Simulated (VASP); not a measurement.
Set up this calculation in VASP 6.6.1, as the native input.

| Quantity | Value |
| --- | --- |
| Task | relaxation of cell and atoms |
| Functional | PBE |
| Dispersion | D3(BJ) |
| Potentials or basis | VASP PAW PBE potentials, release 64 (C) |
| Cutoff | 600 eV |
| k mesh | 9 × 9 × 3 |
| Occupations | fermi-dirac, width 0.1 eV |
| Spin | no spin polarisation |
| Dipole correction | no |
| Further INCAR settings | ALGO = Normal; EDIFF = 1e-07; IBRION = 2; EDIFFG = -0.01; NSW = 80; ISIF = 3 |

The structure of C lies in POSCAR:

```
C
1.0
    1.2101616239     -2.0960614180      0.0000000000
    1.2101616239      2.0960614180      0.0000000000
    0.0000000000      0.0000000000      6.4664946549
C
4
Direct
    0.0000000000      0.0000000000      0.2500000000
    0.0000000000      0.0000000000      0.7500000000
    0.3333333333      0.6666666667      0.2500000000
    0.6666666667      0.3333333333      0.7500000000
```

The input as run:

INCAR

```
  PREC = Accurate
  ENCUT = 600
  EDIFF = 1E-7
  ISMEAR = -1
  SIGMA = 0.1
  LREAL = False
  LASPH = True
  NELM = 120
  ALGO = Normal
  ISIF = 3
  LWAVE = False
  LCHARG = False
  GGA = PE
  IVDW = 12
  IBRION = 2
  NSW = 80
  EDIFFG = -0.01
  GGA_COMPAT = False
  NELMIN = 4
```

KPOINTS

```
Automatic mesh
0
Gamma
  9 9 3
```

Potentials or basis: VASP PAW PBE potentials, release 64 (C).

Command:

```console
$ cat potpaw_PBE.64/C/POTCAR > POTCAR
$ mpirun -np 1 vasp_std > vasp.out
```

It gave:

```json
{
  "Relaxed volume": "8.77 Å³/atom",
  "Relaxed cell": "a = 2.466 Å, b = 2.466 Å, c = 6.663 Å, α = 90.00°, β = 90.00°, γ = 120.00°",
  "Space group after relaxing (to 0.1 Å)": "P6_3/mmc (No. 194)",
  "Energy gained by relaxing": "26.7 meV/atom",
  "Ionic steps": "12",
  "Pressure after relaxing": "0.0 GPa",
  "Band gap on the k mesh": "zero (bands 8 and 9 overlap by 0.03 eV)",
  "Dispersion energy per atom": "-0.158 eV"
}
```

Wall time 76 s on 1 thread of Intel Xeon 8481C (shared host), peak memory 0.17 GiB.
